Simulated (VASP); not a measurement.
Input of a VASP 6.6.1 run:

INCAR

```
SYSTEM = BaNb2Zn2P4S2
PREC     = Accurate       ! precision mode
ENCUT    = 400            ! plane-wave cutoff, eV
EDIFF    = 1E-6           ! SCF threshold, eV
ISMEAR   = -1             ! smearing method
SIGMA    = 0.1            ! smearing width, eV
LREAL    = .False.        ! projectors in reciprocal space
LASPH    = .True.         ! aspherical terms in the spheres
NELM     = 120            ! most SCF steps
ALGO     = Normal         ! electronic algorithm
ISIF     = 2              ! what is computed and relaxed
LWAVE    = .False.        ! write WAVECAR
LCHARG   = .False.        ! write CHGCAR
GGA      = PE             ! functional
NBANDS   = 57             ! bands
GGA_COMPAT= .False.
```

Contents of KPOINTS:

```
regular mesh
0
Gamma
  2 4 2
  0 0 0
```

The input POSCAR:

```
BaNb2Zn2P4S2
1.0
   -6.7086850000     -0.3433740000     -0.1663010000
   -0.7997080000      3.6105250000     -0.0193240000
   -0.2062470000     -0.0117500000     -8.5852030000
Nb P S Ba Zn
2 4 2 1 2
Direct
    0.6983603955      0.9497726106      0.7165065942
    0.1215481926      0.7362420666      0.8224594424
    0.8340504709      0.3816014486      0.9014743747
    0.9663171294      0.3220546871      0.6542401048
    0.4993014530      0.4382741233      0.0940886849
    0.1802291661      0.0943901168      0.4551376030
    0.4101387397      0.0751773950      0.8986284645
    0.4138184605      0.5962907799      0.6360228003
    0.8493516944      0.7765618402      0.2772467562
    0.3909582407      0.4922967674      0.3931822126
    0.3058758733      0.0449518331      0.1424591692
```

Potentials or basis: VASP PAW PBE potentials, release 64 (Nb_sv, P, S, Ba_sv, Zn).

Command:

```console
$ cat potpaw_PBE.64/Nb_sv/POTCAR potpaw_PBE.64/P/POTCAR potpaw_PBE.64/S/POTCAR potpaw_PBE.64/Ba_sv/POTCAR potpaw_PBE.64/Zn/POTCAR > POTCAR
$ mpirun -np 1 vasp_std > vasp.out
```

(1) What does it give for the pressure?

(2) Predict the largest force.

(3) Predict the band gap on the k mesh.

Answers

(1) 6.6 GPa.

(2) 3.991 eV/Å.

(3) zero (bands 46 and 47 overlap by 0.13 eV).

Caveat: the k points lie up to 0.47 Å⁻¹ apart; spin-orbit coupling is left out, which moves the levels of the heavy elements.

Run time: the PBE single point behind this (11 atoms in its input) took 2.3 min of wall time on one MPI rank of Intel Xeon (Emerald Rapids). The host was shared with other jobs.
